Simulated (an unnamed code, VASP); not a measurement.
**Two plane-wave programs on SnO**

```xyz
4
Lattice="3.6738 0.0000 0.0000 0.0000 3.6738 0.0000 0.0000 0.0000 5.5018" Properties=species:S:1:pos:R:3 pbc="T T T"
Sn    0.0000    1.8369    1.3344
Sn    1.8369    0.0000    4.1675
O     0.0000    0.0000    0.0000
O     1.8369    1.8369    0.0000
```

Alike in both runs: task single point; functional PBEsol; k mesh 12 × 12 × 10; occupations gaussian, width 0.15 eV; no spin polarisation.

|  | VASP | unnamed code |
| --- | --- | --- |
| version | VASP 6.6.1 | unnamed code |
| potentials or method | VASP PAW PBE potentials, release 64 (Sn_d, O) | scalar-relativistic, plane waves, PAW |
| plane-wave cutoff (eV) | 520 | 520 |
| valence electrons in the cell | 40 | 40 |

```tsv
	VASP	unnamed code	unnamed code less VASP
gap on the k mesh at the Fermi level (eV)	none	none	-
pressure (GPa)	-4.6	-4.8	-0.17
traceless stress, the component that is largest in VASP (GPa)	-10.34	-10.39	-0.048
rms of the force components (eV/Å)	0.944	0.973	+0.0285
```

VASP's potentials were made for PBE, not for PBEsol. Atom by atom the forces differ by 0.028 eV/Å (rms over components). A gap of «none» marks a metal or a gap that the smearing closes.

Cost of the runs:

|  | VASP | unnamed code |
| --- | --- | --- |
| wall time | not given | 21 s |
| run on | 1 core | 1 thread |
| processor | virtual AMD Turin | Intel Xeon Platinum 8259CL (Skylake/Cascade Lake) |
| launch command | `mpirun -np 1 vasp_std > vasp.out` | `dft run input.yaml --threads 1 --pin off --max-ram 2048MiB --backend cpu --events-out ev --progress --plain --runs-dir out` |

Each time is that of a single run on a shared host, so it is rough. A run may also have computed things that aren't shown. The unnamed code was a development build. These times show the scale of the cost.
